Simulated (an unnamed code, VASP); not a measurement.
## CdS5: VASP beside the unnamed code

```
Cd S
1.0
    -2.70294    3.43413   -0.00170
    -2.74101   -3.46573    0.18141
    -0.10834   -0.49407   17.56865
Cd S
2 10
Direct
  0.03246 0.07875 0.99930
  0.53688 0.58092 0.49894
  0.55076 0.25669 0.32331
  0.05019 0.75403 0.82376
  0.20209 0.03928 0.24761
  0.70373 0.53858 0.74741
  0.40017 0.81255 0.17121
  0.90237 0.31312 0.67088
  0.53348 0.14306 0.07828
  0.03731 0.64379 0.57800
  0.38107 0.06647 0.43055
  0.87748 0.56475 0.93077
```

Change from the starting cell: cell x2, atoms moved at random (sigma 0.05 Å) and cell strained at random (1.5 %), then relaxed without symmetry.

Alike in both runs: functional PBE; k mesh 4 × 4 × 1; occupations gaussian, width 0.1 eV; no spin polarisation.

The unnamed code relaxed the structure, and its values are those at the end. VASP's run is a single point on that final structure, the one shown.

```csv
,VASP,unnamed code
version,VASP 6.6.1,unnamed code
potentials or method,"VASP PAW PBE potentials, release 64 (Cd_sv_GW, S)","scalar-relativistic, plane waves, PAW"
plane-wave cutoff (eV),630,420
valence electrons in the cell,100,100
```

```tsv
	VASP	unnamed code	unnamed code less VASP
gap on the k mesh at the Fermi level (eV)	1.24	1.21	-0.028
least direct gap on the mesh (eV)	1.46	1.44	-0.027
pressure (GPa)	-0.3	0.0	+0.32
rms of the force components (eV/Å)	0.061	0.009	-0.0519
```

With one functional, cell and mesh, what is left measures potentials, basis and numerics.

Run times:

- unnamed code: 172 s of wall time on 1 thread of an Intel Xeon 6975P-C (Granite Rapids), started by `dft run input.yaml --threads 1 --pin off --max-ram 2560MiB --backend cpu --events-out ev --progress --plain --runs-dir out`.

Each run was timed once on a shared host, so it is rough. The unnamed code's time covers its whole relaxation, of 18 steps. The unnamed code was a development build.
